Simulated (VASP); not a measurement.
# Mo (Im-3m) in VASP: single point with PBEsol

Aim: the single point of Mo with PBEsol.

Everything below comes from runs of VASP 6.6.1. Logs are shortened: lines on timing, memory, paths and dates and some standing lists are left out, and cuts for length are marked.

## 1. The cell of the first run

The structure is cubic, space group Im-3m (No. 229). Conventional cell: a = 3.129 Å, b = 3.129 Å, c = 3.129 Å, α = 90.00°, β = 90.00°, γ = 90.00°. Mo (site symmetry m-3m) has 14 Mo at 2.71 to 3.13 Å within 3.6 Å.

## 2. Single point, PBEsol

INCAR reads:

```
SYSTEM = Mo
  PREC = Accurate
  ENCUT = 500
  EDIFF = 1E-6
  ISMEAR = -1
  SIGMA = 0.05
  LREAL = .False.
  LASPH = .True.
  NELM = 120
  ALGO = Normal
  ISIF = 2
  LWAVE = .False.
  LCHARG = .False.
  GGA = PS
  NBANDS = 13
  GGA_COMPAT = .False.
```

KPOINTS reads:

```
regular mesh
0
Gamma
  19 19 19
  0 0 0
```

POSCAR reads:

```
Mo
1.0
   -1.5647025379      1.5647025379      1.5647025379
    1.5647025379     -1.5647025379      1.5647025379
    1.5647025379      1.5647025379     -1.5647025379
Mo
1
Direct
    0.0000000000      0.0000000000      0.0000000000
```

Potentials or basis: VASP PAW PBE potentials, release 64 (Mo_sv).

Started as:

```
cat potpaw_PBE.64/Mo_sv/POTCAR > POTCAR
mpirun -np 1 vasp_std > vasp.out
```

OUTCAR:

```text
SYSTEM = Mo
   PREC = Accurate
   ENCUT = 500
   EDIFF = 1E-6
   ISMEAR = -1
   LREAL = .False.
   LASPH = .True.
   NELM = 120
   ISIF = 2
   GGA = PS

 ion  position               nearest neighbor table
   1  0.000  0.000  0.000-

  LATTYP: Found a body centered cubic cell.
 ALAT       =     3.1294050758

  Lattice vectors:

 A1 = (  -1.5647025379,   1.5647025379,   1.5647025379)
 A2 = (   1.5647025379,  -1.5647025379,   1.5647025379)
 A3 = (   1.5647025379,   1.5647025379,  -1.5647025379)

Analysis of symmetry for initial positions (statically):
=====================================================================
 Subroutine PRICEL returns:
 Original cell was already a primitive cell.

 Routine SETGRP: Setting up the symmetry group for a
 body centered cubic supercell.

 Subroutine GETGRP returns: Found 48 space group operations
 (whereof 48 operations were pure point group operations)
 out of a pool of 48 trial point group operations.

The static configuration has the point symmetry O_h .

Analysis of symmetry for dynamics (positions and initial velocities):
=====================================================================
 Subroutine PRICEL returns:
 Original cell was already a primitive cell.

 Routine SETGRP: Setting up the symmetry group for a
 body centered cubic supercell.

 Subroutine GETGRP returns: Found 48 space group operations
 (whereof 48 operations were pure point group operations)
 out of a pool of 48 trial point group operations.

The dynamic configuration has the point symmetry O_h .

 Subroutine INISYM returns: Found 48 space group operations
 (whereof 48 operations are pure point group operations),
 and found     1 'primitive' translations

----------------------------------------------------------------------------------------

                                     Primitive cell

  volume of cell :      15.3234

  direct lattice vectors                    reciprocal lattice vectors
    -1.564702538  1.564702538  1.564702538     0.000000000  0.319549555  0.319549555
     1.564702538 -1.564702538  1.564702538     0.319549555  0.000000000  0.319549555
     1.564702538  1.564702538 -1.564702538     0.319549555  0.319549555  0.000000000

  length of vectors
     2.710144294  2.710144294  2.710144294     0.451911315  0.451911315  0.451911315

  position of ions in fractional coordinates (direct lattice)
     0.000000000  0.000000000  0.000000000

  ion indices of the primitive-cell ions
   primitive index   ion index
                 1           1

----------------------------------------------------------------------------------------

 KPOINTS: regular mesh

Automatic generation of k-mesh.
 Grid dimensions read from file:
 generate k-points for:   19   19   19

 Generating k-lattice:

  Cartesian coordinates                     Fractional coordinates (reciprocal lattice)
     0.000000000  0.016818398  0.016818398     0.052631579  0.000000000  0.000000000
     0.016818398  0.000000000  0.016818398     0.000000000  0.052631579  0.000000000
     0.016818398  0.016818398  0.000000000     0.000000000  0.000000000  0.052631579

  Length of vectors
     0.023784806  0.023784806  0.023784806

  Shift w.r.t. Gamma in fractional coordinates (k-lattice)
     0.000000000  0.000000000  0.000000000

 Subroutine IBZKPT returns following result:
 ===========================================

 Found    220 irreducible k-points:

 Following reciprocal coordinates:
            Coordinates               Weight
  0.000000  0.000000  0.000000      1.000000
  0.052632  0.000000  0.000000     12.000000
  0.105263  0.000000  0.000000     12.000000
  0.157895  0.000000  0.000000     12.000000
  0.210526  0.000000  0.000000     12.000000
  0.263158  0.000000  0.000000     12.000000
[... 16 lines left out ...]
  0.263158  0.105263  0.000000     48.000000
  0.315789  0.105263 -0.000000     48.000000
 [... further k-points ...]
   k-points           NKPTS =    220   k-points in BZ     NKDIM =    220   number of bands    NBANDS=     13
   number of dos      NEDOS =    301   number of ions     NIONS =      1
   total plane-waves  NPLWV =   8000
   dimension x,y,z NGX =    20 NGY =   20 NGZ =   20
   dimension x,y,z NGXF=    40 NGYF=   40 NGZF=   40
   ions per type =               1
   NGX,Y,Z   is equivalent  to a cutoff of  12.27, 12.27, 12.27 a.u.
   NGXF,Y,Z  is equivalent  to a cutoff of  24.54, 24.54, 24.54 a.u.
 SYSTEM =  Mo
   PREC   = accura    normal or accurate (medium, high low for compatibility)
   ISTART =      0    job   : 0-new  1-cont  2-samecut
   ICHARG =      2    charge: 1-file 2-atom 10-const
   ISPIN  =      1    spin polarized calculation?
   LNONCOLLINEAR =      F non collinear calculations
   LSORBIT =      F    spin-orbit coupling
   LASPH  =      T    aspherical Exc in radial PAW
   ENCUT  =  500.0 eV  36.75 Ry    6.06 a.u.   4.94  4.94  4.94*2*pi/ulx,y,z
   NELM   =    120;   NELMIN=  2; NELMDL= -5     # of ELM steps
   EDIFF  = 0.1E-05   stopping-criterion for ELM
   LREAL  =      F    real-space projection
   EDIFFG = 0.1E-04   stopping-criterion for IOM
   NSW    =      0    number of steps for IOM
   IBRION =     -1    ionic relax: 0-MD 1-quasi-New 2-CG
   NFREE  =      0    steps in history (QN), initial steepest desc. (CG)
   ISIF   =      2    stress and relaxation
   ISYM   =      2    0-nonsym 1-usesym 2-fastsym
   POTIM  = 0.5000    time-step for ionic-motion
   TEBEG  =    0.0;   TEEND  =   0.0 temperature during run
   PSTRESS=    0.0 pullay stress
   NELECT =      14.0000    total number of electrons
   NUPDOWN=      -1.0000    fix difference up-down
   EMIN   =  10.00;   EMAX   =-10.00  energy-range for DOS
   EFERMI =   0.00;   METHOD = LEGACY
   ISMEAR =    -1;   SIGMA  =   0.05  broadening in eV -4-tet -1-fermi 0-gaus
   EFERMI_NEDOS =   21; number of points for ismear=-14 and -15
   IALGO  =     38    algorithm
   IMIX   =      4    mixing-type and parameters
     AMIX     =   0.40;   BMIX     =  1.00
     AMIX_MAG =   1.60;   BMIX_MAG =  1.00
  volume/ion in A,a.u.               =      15.32       103.41
  Fermi-wavevector in a.u.,A,eV,Ry     =   1.588543  3.001912 34.333891  2.523470
  Thomas-Fermi vector in A             =   2.687531
   LORBIT       =      0    0 simple, 1 ext, 2 COOP (PROOUT), +10 PAW based schemes
   GGA     = PS    functional components
   LHFCALC =     F    Hartree Fock is set to
   AEXX    =    0.0000 exact exchange contribution
   IVDW    =     0    specifies the selected vdW correction
   LEPSILON=     F    determine dielectric tensor
   LRPA    =     F    only Hartree local field effects (RPA)
 non-spin polarized calculation
  energy-cutoff  :      500.00
  volume of cell :       15.32
 maximum number of plane-waves:       402
   NGX =  9   NGY =  9   NGZ =  9

 number of electron      13.9999998 magnetization

 Free energy of the ion-electron system (eV)
  ---------------------------------------------------
  ext. energy  EPLUGINS =         0.00000000
  ---------------------------------------------------
  free energy    TOTEN  =       -11.78095844 eV

  energy without entropy =      -11.77574772  energy(sigma->0) =      -11.77835308

 E-fermi :  12.8118     XC(G=0): -13.6415

 val. band max:       12.8017674260   @ k =  -0.1579   0.1579   0.1053
 cond. band min:      12.8323830538   @ k =   0.3684   0.1053   0.0526
 fundamental gap:      0.0306156278
 Fermi energy:        12.8117853660

 k-point     1 :       0.0000    0.0000    0.0000
  band No.  band energies     occupation
      1     -48.4092      2.00000
      2     -21.6486      2.00000
      3     -21.6486      2.00000
      4     -21.6486      2.00000
      5       5.4374      2.00000
      6      11.3821      2.00000
      7      11.3821      2.00000
      8      11.3821      2.00000
      9      14.4715      0.00000
     10      14.4715      0.00000
     11      27.6248      0.00000
     12      27.6248      0.00000
     13      27.6248      0.00000

 k-point     2 :       0.0526    0.0000    0.0000
  band No.  band energies     occupation
      1     -48.4015      2.00000
      2     -21.6924      2.00000
      3     -21.6620      2.00000
      4     -21.6490      2.00000
      5       5.5639      2.00000
      6      11.3097      2.00000
      7      11.3707      2.00000
      8      11.5009      2.00000
      9      14.3617      0.00000
     10      14.4729      0.00000
     11      27.7227      0.00000
     12      27.8381      0.00000
     13      27.8859      0.00000

 k-point     3 :       0.1053    0.0000    0.0000
  band No.  band energies     occupation
      1     -48.3794      2.00000
      2     -21.8179      2.00000
      3     -21.7007      2.00000
      4     -21.6500      2.00000
      5       5.9264      2.00000
      6      11.1072      2.00000
      7      11.3209      2.00000
      8      11.8530      2.00000
      9      14.1130      0.00000
     10      14.4820      0.00000
     11      27.9660      0.00000
     12      28.4614      0.00000
     13      28.5529      0.00000

 k-point     4 :       0.1579    0.0000    0.0000
  band No.  band energies     occupation
      1     -48.3449      2.00000
      2     -22.0087      2.00000
      3     -21.7599      2.00000
      4     -21.6516      2.00000
      5       6.4675      2.00000
      6      10.8120      2.00000
      7      11.2135      2.00000
      8      12.4250      1.99913
      9      13.9011      0.00000
     10      14.5098      0.00000
     11      28.1801      0.00000
     12      29.2850      0.00000
     13      29.4511      0.00000

 k-point     5 :       0.2105    0.0000    0.0000
  band No.  band energies     occupation
      1     -48.3018      2.00000
      2     -22.2412      2.00000
      3     -21.8328      2.00000
      4     -21.6536      2.00000
      5       7.0665      2.00000
      6      10.4706      2.00000
      7      11.1167      2.00000
      8      13.1935      0.00097
      9      13.8549      0.00000
     10      14.5687      0.00000
     11      28.0696      0.00000
     12      29.5487      0.00000
     13      30.7497      0.00000
[... 257 lines left out ...]
 k-point    22 :       0.2105    0.1053   -0.0000
  band No.  band energies     occupation
      1     -48.2398      2.00000
      2     -22.5272      2.00000
      3     -21.9219      2.00000
      4     -21.7102      2.00000
      5       7.8505      2.00000
      6      10.1603      2.00000
      7      10.7823      2.00000
      8      13.6799      0.00000
      9      14.7000      0.00000
     10      14.9710      0.00000
     11      27.8520      0.00000
     12      28.9199      0.00000
     13      31.5385      0.00000

 k-point    23 :       0.2632    0.1053    0.0000
  band No.  band energies     occupation
      1     -48.1958      2.00000
      2     -22.7302      2.00000
      3     -22.0108      2.00000
      4     -21.7149      2.00000
      5       8.0071      2.00000
      6       9.8659      2.00000
      7      11.2233      2.00000
      8      13.9058      0.00000
      9      15.0594      0.00000
     10      15.8535      0.00000
     11      26.8812      0.00000
     12      27.9852      0.00000
     13      32.6192      0.00000

 k-point    24 :       0.3158    0.1053   -0.0000
  band No.  band energies     occupation
      1     -48.1575      2.00000
      2     -22.9019      2.00000
      3     -22.0881      2.00000
      4     -21.7185      2.00000
      5       7.9114      2.00000
      6       9.6365      2.00000
      7      11.9417      2.00000
      8      14.1879      0.00000
      9      15.2117      0.00000
     10      16.9644      0.00000
     11      25.9728      0.00000
     12      26.7986      0.00000
     13      31.5121      0.00000

 [... further k-points ...]

------------------------ aborting loop because EDIFF is reached ----------------------------------------

  FORCE on cell =-STRESS in cart. coord.  units (eV):
  Direction    XX          YY          ZZ          XY          YZ          ZX
  --------------------------------------------------------------------------------------
  -------------------------------------------------------------------------------------
  Total        0.0542750      0.0542750      0.0542750     -0.0000000     -0.0000000      0.0000000
  in kB        5.6748558      5.6748558      5.6748558     -0.0000000     -0.0000000      0.0000000
  external PRESSURE =       5.6748558 kB  Pullay stress =       0.0000000 kB

 VOLUME and BASIS-vectors are now :
 -----------------------------------------------------------------------------
  energy-cutoff  :      500.00
  volume of cell :       15.32
      direct lattice vectors                 reciprocal lattice vectors
    -1.564702538  1.564702538  1.564702538     0.000000000  0.319549555  0.319549555
     1.564702538 -1.564702538  1.564702538     0.319549555  0.000000000  0.319549555
     1.564702538  1.564702538 -1.564702538     0.319549555  0.319549555  0.000000000

 POSITION                                       TOTAL-FORCE (eV/Angst)
 -----------------------------------------------------------------------------------
      0.00000      0.00000      0.00000         0.000000      0.000000     -0.000000
 -----------------------------------------------------------------------------------
    total drift:                                0.000000     -0.000000      0.000000

  FREE ENERGIE OF THE ION-ELECTRON SYSTEM (eV)
  ---------------------------------------------------
  free  energy   TOTEN  =       -11.7809584441 eV

  energy  without entropy=      -11.7757477228  energy(sigma->0) =      -11.77835308
```

Wall time 31 s (1 thread of Intel Xeon 8481C, shared host); peak memory 0.15 GiB.

Results:

- Free energy: -11.7810 eV
- Pressure: 0.6 GPa
- Band gap on the k mesh: zero (bands 7 and 8 overlap by 5.33 eV)

Levels at points of the mesh, in eV from the Fermi level:
```tsv
k point	band 3	band 4	band 5	band 6	band 7	band 8	band 9	band 10	band 11	band 12
(0.00, 0.00, 0.00)	-34.46	-34.46	-7.37	-1.43	-1.43	-1.43	1.66	1.66	14.81	14.81
```

Caveat: the PAW data sets were made with another functional, which shifts forces and pressure a little.

The gap in the log of VASP goes by the Fermi energy; the results here count the filled bands.